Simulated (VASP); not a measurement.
Runs of VASP 6.6.1 on MnO. The structure is that of space group Fm-3m (No. 225), or close to it. The cells are those of the table. 

| cell | gap on the mesh (eV) | pressure (GPa) |
| --- | --- | --- |
| a = 2.920 Å, angles 60.0°, 2 atoms | none | -4.0 |
| a = 2.900 Å, angles 60.0°, 2 atoms | none | (a) |
| a = 2.939 Å, angles 60.0°, 2 atoms | none | -8.3 |
| a = 3.035 Å, angles 60.0°, 2 atoms | none | (b) |
| a = 2.901 Å, angles 60.0°, 2 atoms | none | 0.7 |

Alike in all rows: task single point; level PBE; potentials or basis VASP PAW PBE potentials, release 64 (Mn_pv, O); no spin polarisation; k mesh 14 × 14 × 14; cutoff (eV) 600; smearing gaussian 0.05 eV.

Problem. Estimate the missing entries.

Solution. (a) 0.9; (b) -24.4.

Caveats: an odd number of electrons without spin polarisation forces a metal; a magnetic or distorted state may lie lower; the run has no spin polarisation; semilocal functionals often make such compounds metallic where correlation or magnetic order opens a gap, which also shifts bond lengths; the cell stands under tension (at least some runs).

A gap of «none» marks levels without a gap at the run's occupations.

Cost: 4 timed runs behind this (PBE single point; inputs of 2 atoms) took 9.7 to 11 s of wall time each, on one MPI rank of Intel Xeon 6975P-C (Granite Rapids). Launch command: `mpirun -np 1 vasp_std > vasp.out`. The hosts were shared with other jobs.
